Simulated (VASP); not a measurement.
Al47SbO72 (a cell with a defect): single point with PBEsol

Al47SbO72 (a cell with a defect):

```
Al O Sb
1.0
     9.54786    0.00000    0.00000
    -4.77393    8.26869    0.00000
     0.00000    0.00000   13.01358
Al O Sb
47 72 1
Direct
  0.33226 0.16169 0.18300
  0.32998 0.66809 0.18300
  0.83363 0.16671 0.18184
  0.83865 0.67035 0.18300
  0.16546 0.33227 0.01747
  0.16695 0.83336 0.01817
  0.66804 0.33297 0.01748
  0.66734 0.83485 0.01747
  0.15172 0.32649 0.31376
  0.16694 0.83339 0.31510
  0.67383 0.32503 0.31377
  0.67530 0.84862 0.31374
  0.16279 0.33085 0.52289
  0.16696 0.83337 0.52020
  0.66945 0.33170 0.52289
  0.66861 0.83753 0.52290
  0.00210 0.99885 0.35249
  0.00147 0.50301 0.35249
  0.49729 0.99821 0.35250
  0.00019 0.00038 0.14684
  0.99993 0.49963 0.14684
  0.50068 0.00013 0.14685
  0.50026 0.50005 0.13484
  0.99955 0.99925 0.64985
  0.00107 0.50013 0.64985
  0.50020 0.00079 0.64985
  0.50028 0.50006 0.64924
  0.00017 0.99991 0.85273
  0.00042 0.50005 0.85273
  0.50028 0.00016 0.85273
  0.50029 0.50004 0.85226
  0.33379 0.16676 0.68804
  0.33350 0.66651 0.68803
  0.83361 0.16669 0.68741
  0.83354 0.66679 0.68804
  0.32670 0.15968 0.48588
  0.33344 0.67360 0.48588
  0.83357 0.16670 0.48282
  0.84065 0.66686 0.48589
  0.33331 0.16605 0.97943
  0.33323 0.66702 0.97943
  0.83361 0.16673 0.97961
  0.83429 0.66712 0.97942
  0.16693 0.33343 0.81458
  0.16693 0.83338 0.81485
  0.66688 0.33333 0.81459
  0.66698 0.83338 0.81458
  0.15311 0.00022 0.25070
  0.15437 0.50064 0.25050
  0.65348 0.00413 0.24943
  0.65371 0.49455 0.24826
  0.33364 0.01328 0.08343
  0.33222 0.51400 0.08291
  0.83335 0.01357 0.08306
  0.83268 0.51384 0.08421
  0.99620 0.14916 0.24940
  0.00015 0.65272 0.25066
  0.49970 0.15352 0.25047
  0.50579 0.65897 0.24821
  0.34133 0.34658 0.24825
  0.34756 0.84718 0.25069
  0.85115 0.34683 0.24942
  0.84679 0.84594 0.25048
  0.18168 0.16763 0.08418
  0.18015 0.66666 0.08339
  0.68073 0.16695 0.08303
  0.68229 0.66808 0.08288
  0.17952 0.01305 0.58434
  0.18129 0.51453 0.58387
  0.68039 0.01538 0.58393
  0.67974 0.51310 0.58198
  0.16807 0.18339 0.41626
  0.16711 0.68120 0.41774
  0.66636 0.17907 0.41718
  0.67664 0.68729 0.41783
  0.01328 0.33390 0.41713
  0.01457 0.83318 0.41770
  0.51111 0.32368 0.41781
  0.51583 0.83221 0.41622
  0.01422 0.18035 0.91673
  0.01429 0.68038 0.91695
  0.51423 0.18066 0.91661
  0.51404 0.68021 0.91703
  0.00055 0.34729 0.75031
  0.00035 0.84722 0.75056
  0.50054 0.34763 0.74995
  0.50052 0.84710 0.75013
  0.48635 0.31807 0.08290
  0.48650 0.81868 0.08419
  0.98677 0.31962 0.08304
  0.98707 0.82020 0.08341
  0.48575 0.16658 0.58389
  0.48718 0.66646 0.58201
  0.98489 0.16481 0.58395
  0.98724 0.66629 0.58436
  0.33388 0.32056 0.58197
  0.33405 0.82078 0.58431
  0.83553 0.31991 0.58391
  0.83375 0.81899 0.58385
  0.31307 0.48920 0.41783
  0.31914 0.98581 0.41770
  0.81695 0.48451 0.41623
  0.82127 0.98712 0.41714
  0.32009 0.33365 0.91704
  0.31991 0.83373 0.91697
  0.81995 0.33369 0.91674
  0.81964 0.83339 0.91663
  0.34737 0.99994 0.75053
  0.34759 0.49976 0.74991
  0.84723 0.99974 0.75027
  0.84708 0.49977 0.75010
  0.15324 0.15326 0.75011
  0.15312 0.65297 0.75054
  0.65305 0.15311 0.75029
  0.65271 0.65275 0.74993
  0.16696 0.48607 0.91659
  0.16661 0.98601 0.91694
  0.66670 0.48626 0.91701
  0.66666 0.98608 0.91671
  0.50028 0.50004 0.35210
```

* Program: VASP 6.6.1
* Task: single point
* Functional: PBEsol
* Potentials or basis: VASP PAW PBE potentials, release 64 (Al, O, Sb)
* Cutoff: 520 eV
* k mesh: 1 × 1 × 1
* Occupations: fermi-dirac, width 0.05 eV
* Spin: no spin polarisation

| Item | Value |
| --- | --- |
| Largest force | 0.096 eV/Å |

Forces on the atoms (eV/Å):
```
Al  -0.003 -0.002  0.004
Al  -0.005 -0.002  0.004
Al  -0.002 -0.001  0.014
Al  -0.003  0.005  0.006
Al  -0.001  0.005  0.006
Al  -0.003  0.003  0.004
Al  -0.004  0.000  0.006
Al   0.002  0.003  0.007
Al  -0.005 -0.004  0.001
Al  -0.001 -0.001  0.001
Al   0.003 -0.006  0.000
Al   0.007  0.005  0.005
Al  -0.016 -0.005 -0.005
Al   0.003  0.002 -0.009
Al   0.004 -0.008 -0.003
Al   0.003  0.012 -0.007
Al  -0.012  0.003  0.010
Al   0.005 -0.006  0.010
Al   0.002  0.007  0.008
Al   0.002  0.001  0.002
Al   0.004  0.001  0.002
Al   0.002  0.001  0.001
Al   0.002  0.001  0.012
Al   0.002  0.001 -0.005
Al  -0.002 -0.004 -0.005
Al   0.004 -0.006 -0.004
Al   0.000 -0.003  0.002
Al  -0.005  0.001  0.001
Al  -0.006  0.000  0.001
Al  -0.004 -0.001  0.001
Al  -0.003  0.000  0.002
Al  -0.006  0.001  0.003
Al  -0.004  0.007  0.002
Al  -0.002  0.003 -0.002
Al   0.001  0.003  0.002
Al   0.004 -0.003 -0.009
Al   0.001 -0.002 -0.010
Al   0.010  0.001 -0.023
Al   0.000  0.004 -0.013
Al   0.006 -0.010  0.000
Al  -0.007  0.000  0.000
Al   0.011 -0.001  0.000
Al   0.006  0.002  0.002
Al   0.002 -0.002  0.000
Al   0.003  0.001  0.000
Al   0.006 -0.001 -0.001
Al   0.004  0.003 -0.001
O    0.010  0.005  0.001
O    0.013  0.008  0.001
O   -0.010  0.009 -0.016
O    0.010 -0.002 -0.007
O    0.001 -0.007 -0.005
O   -0.002 -0.005  0.000
O    0.001 -0.006 -0.005
O    0.002 -0.010 -0.004
O   -0.001 -0.010 -0.012
O   -0.009  0.005  0.006
O   -0.013  0.012  0.007
O   -0.003  0.007 -0.001
O   -0.004 -0.003 -0.006
O    0.005 -0.008  0.002
O    0.012  0.005 -0.012
O   -0.002 -0.016  0.004
O   -0.010  0.002  0.000
O   -0.008  0.002  0.000
O   -0.008  0.001  0.002
O   -0.006  0.003  0.005
O   -0.004  0.002  0.005
O   -0.001 -0.005 -0.005
O   -0.008 -0.003  0.005
O   -0.009 -0.005 -0.007
O    0.015  0.001 -0.004
O    0.002 -0.014 -0.003
O   -0.002 -0.018  0.003
O    0.029  0.021  0.041
O   -0.030  0.011  0.011
O   -0.012  0.006  0.003
O    0.012 -0.039  0.044
O   -0.005 -0.013  0.000
O   -0.002 -0.005 -0.003
O    0.000 -0.005 -0.005
O   -0.004 -0.003 -0.003
O    0.000 -0.007 -0.002
O    0.005 -0.005  0.000
O    0.005 -0.006  0.001
O    0.004 -0.008 -0.001
O    0.006 -0.007 -0.001
O    0.005 -0.002  0.001
O    0.005  0.004 -0.001
O    0.003  0.003 -0.002
O    0.004  0.003 -0.003
O    0.007  0.004 -0.009
O    0.011 -0.006 -0.010
O    0.008 -0.003  0.003
O    0.005 -0.004  0.003
O   -0.001  0.011 -0.005
O    0.000  0.005  0.007
O   -0.003  0.008  0.007
O   -0.006  0.004 -0.002
O   -0.034  0.014  0.041
O    0.015 -0.001 -0.001
O   -0.010  0.007  0.000
O    0.011  0.008  0.010
O    0.009  0.003 -0.004
O    0.007  0.003 -0.007
O    0.007  0.002 -0.005
O    0.004 -0.001 -0.007
O   -0.007 -0.001  0.004
O   -0.011 -0.001  0.004
O   -0.008 -0.002  0.004
O   -0.009  0.000  0.003
O    0.001  0.004  0.001
O    0.002  0.003  0.003
O   -0.001  0.003  0.001
O    0.001  0.005  0.003
O   -0.004  0.006  0.000
O   -0.005  0.007 -0.002
O   -0.006  0.005  0.001
O   -0.006  0.006 -0.001
Sb   0.020  0.008 -0.094
```

Levels at points of the mesh, in eV from the Fermi level:
```
           k point  band 285  band 286  band 287  band 288  band 289  band 290  band 291  band 292
(0.00, 0.00, 0.00)     -1.45     -1.29     -1.26     -1.26      2.72      4.99      5.94      6.38
```

Wall time 15 min on 1 thread of AMD EPYC 7R43 64-Core Processor (Zen 3), with other jobs on the host, peak memory 0.93 GiB.

Caveat: the k points lie up to 0.76 Å⁻¹ apart; the cell carries a net charge on a neutralising background, which shifts energy and pressure; the cell is charged against a uniform background, so pressure and absolute levels hang on convention; the PAW data sets were made with another functional, which shifts forces and pressure a little; spin-orbit coupling is left out, which moves the levels of the heavy elements.
